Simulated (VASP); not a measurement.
# TePb (Fm-3m) in VASP: elastic constants with LDA

Aim: the elastic constants of TePb with LDA.

Program: VASP 6.6.1. These are calculated values, not measurements. Logs are shortened: lines on timing, memory, paths and dates and some standing lists are left out, and cuts for length are marked.

**1. The cell of the first run**

It takes space group Fm-3m (No. 225, cubic). The conventional cell has a = 6.462 Å, b = 6.462 Å, c = 6.462 Å, α = 90.00°, β = 90.00°, γ = 90.00°. Pb (site symmetry m-3m) has 6 Te at 3.23 Å within 4.3 Å. Within 4.3 Å of Te (site symmetry m-3m) lie 6 Pb at 3.23 Å.

**2. Elastic constants, LDA**

INCAR reads:

```
SYSTEM = TePb
ALGO     = Normal         ! electronic algorithm
EDIFF    = 1E-8           ! SCF threshold, eV
ENCUT    = 600            ! plane-wave cutoff, eV
GGA      = CA             ! functional
IBRION   = 6              ! ionic algorithm
ISIF     = 3              ! what is computed and relaxed
ISMEAR   = 0              ! smearing method
LASPH    = .True.         ! aspherical terms in the spheres
LCHARG   = .False.        ! write CHGCAR
LREAL    = .False.        ! projectors in reciprocal space
LWAVE    = .False.        ! write WAVECAR
NBANDS   = 17             ! bands
NELM     = 60             ! most SCF steps
NFREE    = 2            
NSW      = 1              ! ionic steps
POTIM    = 0.015          ! step
PREC     = Accurate       ! precision mode
SIGMA    = 0.01           ! smearing width, eV
```

KPOINTS reads:

```
k-points
0
Gamma
  6 6 6
  0 0 0
```

POSCAR reads:

```
TePb
1.0
    0.0000000000      3.2310000000      3.2310000000
    3.2310000000      0.0000000000      3.2310000000
    3.2310000000      3.2310000000      0.0000000000
Pb Te
1 1
Direct
    0.0000000000      0.0000000000      0.0000000000
    0.5000000000      0.5000000000      0.5000000000
```

Potentials or basis: VASP PAW LDA potentials, release 64 (Pb_d, Te).

Command:

```bash
> cat potpaw_LDA.64/Pb_d/POTCAR potpaw_LDA.64/Te/POTCAR > POTCAR
> mpirun -np 1 vasp_std > vasp.out
```

OUTCAR:

```text
SYSTEM = TePb
   EDIFF = 1E-8
   ENCUT = 600
   GGA = CA
   IBRION = 6
   ISIF = 3
   ISMEAR = 0
   LASPH = .True.
   LREAL = .False.
   NELM = 60
   NFREE = 2
   NSW = 1
   POTIM = 0.015
   PREC = Accurate

 ion  position               nearest neighbor table
   1  0.000  0.000  0.000-   2 3.23   2 3.23   2 3.23   2 3.23   2 3.23   2 3.23
   2  0.500  0.500  0.500-   1 3.23   1 3.23   1 3.23   1 3.23   1 3.23   1 3.23

  LATTYP: Found a face centered cubic cell.
 ALAT       =     6.4620000000

  Lattice vectors:

 A1 = (   0.0000000000,   3.2310000000,   3.2310000000)
 A2 = (   3.2310000000,   0.0000000000,   3.2310000000)
 A3 = (   3.2310000000,   3.2310000000,   0.0000000000)

Analysis of symmetry for initial positions (statically):
=====================================================================
 Subroutine PRICEL returns:
 Original cell was already a primitive cell.

 Routine SETGRP: Setting up the symmetry group for a
 face centered cubic supercell.

 Subroutine GETGRP returns: Found 48 space group operations
 (whereof 48 operations were pure point group operations)
 out of a pool of 48 trial point group operations.

The static configuration has the point symmetry O_h .

Analysis of symmetry for dynamics (positions and initial velocities):
=====================================================================
 Subroutine PRICEL returns:
 Original cell was already a primitive cell.

 Routine SETGRP: Setting up the symmetry group for a
 face centered cubic supercell.

 Subroutine GETGRP returns: Found 48 space group operations
 (whereof 48 operations were pure point group operations)
 out of a pool of 48 trial point group operations.

The dynamic configuration has the point symmetry O_h .

 Subroutine INISYM returns: Found 48 space group operations
 (whereof 48 operations are pure point group operations),
 and found     1 'primitive' translations

----------------------------------------------------------------------------------------

                                     Primitive cell

  volume of cell :      67.4592

  direct lattice vectors                    reciprocal lattice vectors
     0.000000000  3.231000000  3.231000000    -0.154750851  0.154750851  0.154750851
     3.231000000  0.000000000  3.231000000     0.154750851 -0.154750851  0.154750851
     3.231000000  3.231000000  0.000000000     0.154750851  0.154750851 -0.154750851

  length of vectors
     4.569324020  4.569324020  4.569324020     0.268036337  0.268036337  0.268036337

  position of ions in fractional coordinates (direct lattice)
     0.000000000  0.000000000  0.000000000
     0.500000000  0.500000000  0.500000000

  ion indices of the primitive-cell ions
   primitive index   ion index
                 1           1
                 2           2

----------------------------------------------------------------------------------------

 KPOINTS: k-points

Automatic generation of k-mesh.
 Grid dimensions read from file:
 generate k-points for:    6    6    6

 Generating k-lattice:

  Cartesian coordinates                     Fractional coordinates (reciprocal lattice)
    -0.025791809  0.025791809  0.025791809     0.166666667  0.000000000  0.000000000
     0.025791809 -0.025791809  0.025791809     0.000000000  0.166666667  0.000000000
     0.025791809  0.025791809 -0.025791809     0.000000000  0.000000000  0.166666667

  Length of vectors
     0.044672723  0.044672723  0.044672723

  Shift w.r.t. Gamma in fractional coordinates (k-lattice)
     0.000000000  0.000000000  0.000000000

 Subroutine IBZKPT returns following result:
 ===========================================

 Found     16 irreducible k-points:

 Following reciprocal coordinates:
            Coordinates               Weight
[... 50 lines left out ...]
   EFERMI_NEDOS =   21; number of points for ismear=-14 and -15
   IALGO  =     38    algorithm
   IMIX   =      4    mixing-type and parameters
     AMIX     =   0.40;   BMIX     =  1.00
     AMIX_MAG =   1.60;   BMIX_MAG =  1.00
  volume/ion in A,a.u.               =      33.73       227.62
  Fermi-wavevector in a.u.,A,eV,Ry     =   1.091619  2.062861 16.213147  1.191633
  Thomas-Fermi vector in A             =   2.227868
   LORBIT       =      0    0 simple, 1 ext, 2 COOP (PROOUT), +10 PAW based schemes
   GGA     = CA    functional components
   LHFCALC =     F    Hartree Fock is set to
   AEXX    =    0.0000 exact exchange contribution
   IVDW    =     0    specifies the selected vdW correction
   LEPSILON=     F    determine dielectric tensor
   LRPA    =     F    only Hartree local field effects (RPA)
 finite differences with symmetry
 non-spin polarized calculation
 Gauss-broadening in eV      SIGMA  =   0.01
  energy-cutoff  :      600.00
  volume of cell :       67.46
 maximum number of plane-waves:      2285
 NGX is ok and might be reduce to    40
   NGX = 19   NGY = 19   NGZ = 19

--------------------------------------- Ionic step        1  -------------------------------------------

 number of electron      19.9999998 magnetization

 Free energy of the ion-electron system (eV)
  ---------------------------------------------------
  ext. energy  EPLUGINS =         0.00000000
  ---------------------------------------------------
  free energy    TOTEN  =        -8.76376330 eV

  energy without entropy =       -8.76376330  energy(sigma->0) =       -8.76376330

------------------------ aborting loop because EDIFF is reached ----------------------------------------

  FORCE on cell =-STRESS in cart. coord.  units (eV):
  Direction    XX          YY          ZZ          XY          YZ          ZX
  --------------------------------------------------------------------------------------
  -------------------------------------------------------------------------------------
  Total       -0.6769444     -0.6769444     -0.6769444      0.0000000      0.0000000     -0.0000000
  in kB      -16.0776545    -16.0776545    -16.0776545      0.0000000      0.0000000     -0.0000000
  external PRESSURE =     -16.0776545 kB  Pullay stress =       0.0000000 kB
[... 89 lines left out ...]
  FREE ENERGIE OF THE ION-ELECTRON SYSTEM (eV)
  ---------------------------------------------------
  free  energy   TOTEN  =        -8.7680020620 eV

  energy  without entropy=       -8.7680020620  energy(sigma->0) =       -8.76800206

[... ionic steps 4 to 14 ...]

--------------------------------------- Ionic step       15  -------------------------------------------

 number of electron      19.9999999 magnetization

------------------------ aborting loop because EDIFF is reached ----------------------------------------
[... 67 lines left out ...]
--------------------------------------- Ionic step       17  -------------------------------------------

 number of electron      19.9999998 magnetization

 Free energy of the ion-electron system (eV)
  ---------------------------------------------------
  ext. energy  EPLUGINS =         0.00000000
  ---------------------------------------------------
  free energy    TOTEN  =        -8.76375982 eV

  energy without entropy =       -8.76375982  energy(sigma->0) =       -8.76375982

 E-fermi :   5.5055     XC(G=0):  -9.5748

 val. band max:        5.4107993737   @ k =   0.5000   0.0000   0.0000
 cond. band min:       6.0481682930   @ k =   0.5000   0.0000   0.0000
 fundamental gap:      0.6373689193
 Fermi energy:         5.5055210514

 k-point     1 :       0.0000    0.0000    0.0000
  band No.  band energies     occupation
      1     -11.2563      2.00000
      2     -11.2563      2.00000
      3     -11.2424      2.00000
      4     -11.2424      2.00000
      5     -11.2424      2.00000
      6      -6.6408      2.00000
[... 457 lines left out ...]
      4     -11.2275      2.00000
      5     -11.2221      2.00000
      6      -4.9114      2.00000
[... 9 lines left out ...]
     16      13.7536      0.00000
     17      15.7130      0.00000

 [... further k-points ...]

------------------------ aborting loop because EDIFF is reached ----------------------------------------

  FORCE on cell =-STRESS in cart. coord.  units (eV):
  Direction    XX          YY          ZZ          XY          YZ          ZX
  --------------------------------------------------------------------------------------
  -------------------------------------------------------------------------------------
  Total       -0.6733796     -0.6768568     -0.6768568     -0.0000000      0.0000000      0.0000000
  in kB      -15.9929910    -16.0755748    -16.0755748     -0.0000000      0.0000000      0.0000000
  external PRESSURE =     -16.0480469 kB  Pullay stress =       0.0000000 kB
[... 17 lines left out ...]
  FREE ENERGIE OF THE ION-ELECTRON SYSTEM (eV)
  ---------------------------------------------------
  free  energy   TOTEN  =        -8.7637598169 eV

  energy  without entropy=       -8.7637598169  energy(sigma->0) =       -8.76375982

 INTERNAL STRAIN TENSORS FROM STRAINED CELLS
 ============================================

 INTERNAL STRAIN TENSOR FOR ION    1 for displacements in x,y,z  (eV/Angst):
          X           Y           Z          XY          YZ          ZX
  --------------------------------------------------------------------------------
  x     0.00000     0.00000    -0.00000     0.00000    -0.00000    -0.00000
  y    -0.00000    -0.00000    -0.00000    -0.00000    -0.00000    -0.00000
  z    -0.00000    -0.00000    -0.00000    -0.00000     0.00000    -0.00000

 INTERNAL STRAIN TENSORS FROM DISPLACED ATOMS
 ============================================

 INTERNAL STRAIN TENSOR FOR ION    1 for displacements in x,y,z  (eV/Angst):
          X           Y           Z          XY          YZ          ZX
  --------------------------------------------------------------------------------
  x     0.00000     0.00000     0.00000     0.00000     0.00000     0.00000
  y     0.00000     0.00000     0.00000     0.00000     0.00000     0.00000
  z     0.00000     0.00000     0.00000     0.00000     0.00000     0.00000

 INTERNAL STRAIN TENSOR FOR ION    2 for displacements in x,y,z  (eV/Angst):
          X           Y           Z          XY          YZ          ZX
  --------------------------------------------------------------------------------
  x     0.00000     0.00000     0.00000     0.00000     0.00000     0.00000
  y     0.00000     0.00000     0.00000     0.00000     0.00000     0.00000
  z     0.00000     0.00000     0.00000     0.00000     0.00000     0.00000

 Eigenvectors and eigenvalues of the dynamical matrix
 ----------------------------------------------------

   1 f  =    0.302645 THz     1.901574 2PiTHz   10.095147 cm-1     1.251638 meV
             X         Y         Z           dx          dy          dz
      0.000000  0.000000  0.000000     0.000000    0.611152    0.000000
      3.231000  3.231000  3.231000     0.000000   -0.791513    0.000000
[... 21 lines left out ...]
   6 f/i=    0.002378 THz     0.014941 2PiTHz    0.079318 cm-1     0.009834 meV
             X         Y         Z           dx          dy          dz
      0.000000  0.000000  0.000000     0.000000    0.000000    0.791513
      3.231000  3.231000  3.231000     0.000000    0.000000    0.611152

--------------------------------------------------------------------------------------------------------

 ELASTIC MODULI CONTR FROM IONIC RELAXATION (kBar)
 Direction    XX          YY          ZZ          XY          YZ          ZX
 --------------------------------------------------------------------------------
 XX           0.0000      0.0000      0.0000      0.0000      0.0000      0.0000
 YY           0.0000      0.0000      0.0000      0.0000      0.0000      0.0000
 ZZ           0.0000      0.0000      0.0000      0.0000      0.0000      0.0000
 XY           0.0000      0.0000      0.0000      0.0000      0.0000      0.0000
 YZ           0.0000      0.0000      0.0000      0.0000      0.0000      0.0000
 ZX           0.0000      0.0000      0.0000      0.0000      0.0000      0.0000
 --------------------------------------------------------------------------------

 TOTAL ELASTIC MODULI (kBar)
 Direction    XX          YY          ZZ          XY          YZ          ZX
 --------------------------------------------------------------------------------
 XX        1186.6710     60.5080     60.5080     -0.0000      0.0000     -0.0000
 YY          60.5080   1186.6710     60.5080      0.0000     -0.0000      0.0000
 ZZ          60.5080     60.5080   1186.6710     -0.0000      0.0000      0.0000
 XY          -0.0000      0.0000     -0.0000    157.9619      0.0000     -0.0000
 YZ           0.0000     -0.0000      0.0000      0.0000    157.9619      0.0000
 ZX          -0.0000      0.0000      0.0000     -0.0000      0.0000    157.9619
 --------------------------------------------------------------------------------
```

It took 35 min on 1 thread of Intel Xeon 8259CL, shared host; peak memory 0.31 GiB.

Results:

| Item | Value |
| --- | --- |
| Elastic constants C11, C12, C44 | 117, 4, 16 GPa |
| Voigt bulk modulus | 42 GPa |
| Highest phonon frequency at Γ, LO-TO splitting left out | 10 cm⁻¹ |

Phonon frequencies in cm⁻¹ (negative: imaginary):
| q point | frequencies |
| --- | --- |
| (0.000, 0.000, 0.000) | 0 0 0 10 10 10 |

Elastic tensor in Voigt notation (GPa, in the Cartesian axes of the cell as first typed):
```
117   4   4   0   0   0
  4 117   4   0   0   0
  4   4 117   0   0   0
  0   0   0  16   0   0
  0   0   0   0  16   0
  0   0   0   0   0  16
```

Clamped-ion elastic tensor (GPa):
```
117   4   4   0   0   0
  4 117   4   0   0   0
  4   4 117   0   0   0
  0   0   0  16   0   0
  0   0   0   0  16   0
  0   0   0   0   0  16
```

On the elastic constants: the cell is under a tension of 1.6 GPa (a pressure of −1.6 GPa), the mean of the first three numbers on the first "in kB" line of OUTCAR. By convention, VASP's IBRION = 6 tables give the curvature of the energy in logarithmic strain, while the moduli and stability follow from the slopes of stress against strain. In a stressed cell the two differ by the pressure in the nine constants of the upper-left block (C11, C12, …, C33). So 1.6 GPa was taken from those nine, and the others, such as C44, are unchanged. That makes C11 117 GPa in place of 119, and the Voigt bulk modulus 42 GPa in place of 44. The table in the OUTCAR excerpt is as VASP printed it.

Caveat: the cell is under stress, which shifts elastic constants; spin-orbit coupling is left out, which moves the levels of the heavy elements.
